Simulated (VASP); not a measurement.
Write the native input for VASP 6.6.1 that does the following.

```yaml
Task: single point
Functional: PBE
Potentials_or_basis: VASP PAW PBE potentials, release 64 (Cs_sv, I)
Cutoff: 500 eV
k_mesh: 6 × 6 × 6
Occupations: fermi-dirac, width 0.05 eV
Spin: no spin polarisation
Dipole_correction: no
Further_INCAR_settings: ALGO = Normal; EDIFF = 1e-06; NBANDS = 15
```

The structure of CsI lies in POSCAR:

```
CsI
1.0
    4.6660151882      0.0000000000      0.0000000000
    0.0000000000      4.6660151882      0.0000000000
    0.0000000000      0.0000000000      4.6660151882
Cs I
1 1
Direct
    0.0000000000      0.0000000000      0.0000000000
    0.5000000000      0.5000000000      0.5000000000
```

These files were run (other wordings do the same):

INCAR

```
ALGO     = Normal         # electronic algorithm
EDIFF    = 1E-6           # SCF threshold, eV
ENCUT    = 500            # plane-wave cutoff, eV
GGA      = PE             # functional
GGA_COMPAT= F            
ISIF     = 2              # what is computed and relaxed
ISMEAR   = -1             # smearing method
LASPH    = T              # aspherical terms in the spheres
LCHARG   = F              # write CHGCAR
LREAL    = F              # projectors in reciprocal space
LWAVE    = F              # write WAVECAR
NBANDS   = 15             # bands
NELM     = 120            # most SCF steps
PREC     = Accurate       # precision mode
SIGMA    = 0.05           # smearing width, eV
```

KPOINTS

```
k-points
0
Gamma
  6 6 6
```

Potentials or basis: VASP PAW PBE potentials, release 64 (Cs_sv, I).

The run is started by

```console
$ cat potpaw_PBE.64/Cs_sv/POTCAR potpaw_PBE.64/I/POTCAR > POTCAR
$ mpirun -np 1 vasp_std > vasp.out
```

It gave:

```
Pressure               : 0.0 GPa
Band gap on the k mesh : 3.68 eV (least direct gap 3.77 eV)
```

Caveat: spin-orbit coupling is left out, which moves the levels of the heavy elements.

It took 35 s on 1 thread of AMD EPYC 7R43 64-Core Processor (Zen 3), on a shared host, peak memory 0.18 GiB.
